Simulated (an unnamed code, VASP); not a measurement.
One calculation of GaSb, two programs

```xyz
2
Lattice="0.0000 3.0641 3.0641 3.0641 0.0000 3.0641 3.0641 3.0641 0.0000" Properties=species:S:1:pos:R:3 pbc="T T T"
Ga    0.0323    0.0238    0.0118
Sb    1.4651    1.5529    1.5044
```

Alike in both runs: task single point; functional PBE; k mesh 4 × 4 × 4; no spin polarisation.

```csv
,VASP,unnamed code
version,VASP 6.6.1,unnamed code
potentials or method,"VASP PAW PBE potentials, release 64 (Ga_d, Sb), cutoff 520 eV","plane waves, PAW"
occupations,"methfessel-paxton of order 1, width 0.02 eV","cold, width 0.02 eV"
valence electrons in the cell,18,28
```

```tsv
	VASP	unnamed code	unnamed code less VASP
pressure (GPa)	3.1	3.0	-0.10
traceless stress, the component that is largest in VASP (GPa)	2.15	2.12	-0.027
rms of the force components (eV/Å)	0.476	0.471	-0.0053
```

Atom by atom the forces differ by 0.005 eV/Å (rms over components). VASP's potentials hold 18 valence electrons a cell and the unnamed code's 28, so a difference there can come from the potentials and not from the codes. The unnamed code's warnings: stress scf threshold loose.

The k mesh is coarse, so the values compare programs but aren't converged. Spin-orbit coupling is off throughout.
